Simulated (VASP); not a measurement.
A run of VASP 6.6.1 is set up as follows.

Contents of INCAR:

```
ALGO     = Normal         # electronic algorithm
EDIFF    = 1E-6           # SCF threshold, eV
ENCUT    = 600            # plane-wave cutoff, eV
GGA      = RE             # functional
GGA_COMPAT= F            
ISIF     = 2              # what is computed and relaxed
ISMEAR   = -1             # smearing method
ISPIN    = 2              # spin polarisation
IVDW     = 13             # dispersion correction
LASPH    = T              # aspherical terms in the spheres
LCHARG   = T              # write CHGCAR
LELF     = T              # ELF
LMAXMIX  = 4              # l up to which the mixer works
LORBIT   = 11             # projections on sites
LREAL    = F              # projectors in reciprocal space
LVHAR    = T            
LWAVE    = F              # write WAVECAR
MAGMOM   = 3 3 3 3 0 0 0 0 0 0 # initial moments
NBANDS   = 49             # bands
NELM     = 200            # most SCF steps
PREC     = Accurate       # precision mode
SIGMA    = 0.05           # smearing width, eV
```

File KPOINTS:

```
k-points
0
Gamma
  7 7 7
```

File POSCAR:

```
Fe2O3
1.0
    2.4928289630      1.4392354728      4.5881194072
   -2.4928289630      1.4392354728      4.5881194072
    0.0000000000     -2.8784709457      4.5881194072
Fe O
4 6
Direct
    0.3530442777      0.3530442777      0.3530442777
    0.1469557223      0.1469557223      0.1469557223
    0.6469557223      0.6469557223      0.6469557223
    0.8530442777      0.8530442777      0.8530442777
    0.5676707315      0.2500000000      0.9323292685
    0.2500000000      0.9323292685      0.5676707315
    0.9323292685      0.5676707315      0.2500000000
    0.4323292685      0.7500000000      0.0676707315
    0.7500000000      0.0676707315      0.4323292685
    0.0676707315      0.4323292685      0.7500000000
```

Potentials or basis: VASP PAW PBE potentials, release 64 (Fe, O).

The run is started by

```sh
$ cat potpaw_PBE.64/Fe/POTCAR potpaw_PBE.64/O/POTCAR > POTCAR
$ mpirun -np 1 vasp_std > vasp.out
```

Question: Predict the net moment.

Answer: 12.17 μB per cell.

Question: Predict the site moments.

Answer: Fe +2.80; O +0.11 μB.

Question: What does it give for the pressure?

Answer: -0.5 GPa.

Forces on the atoms (eV/Å):
```
Fe   0.000  0.000 -0.030
Fe   0.000  0.000  0.030
Fe   0.000  0.000  0.030
Fe   0.000  0.000 -0.030
O   -0.007 -0.012  0.000
O   -0.007  0.012  0.000
O    0.014  0.000  0.000
O    0.007  0.012  0.000
O    0.007 -0.012  0.000
O   -0.014  0.000  0.000
```

Caveat: the PAW data sets were made with another functional, which shifts forces and pressure a little; the run started ferromagnetic, and an antiferromagnetic order may lie lower in energy.

The revPBE+D4 single point behind this (10 atoms in its input) took 18 min on one MPI rank of virtual AMD Turin. The host was shared with other jobs.
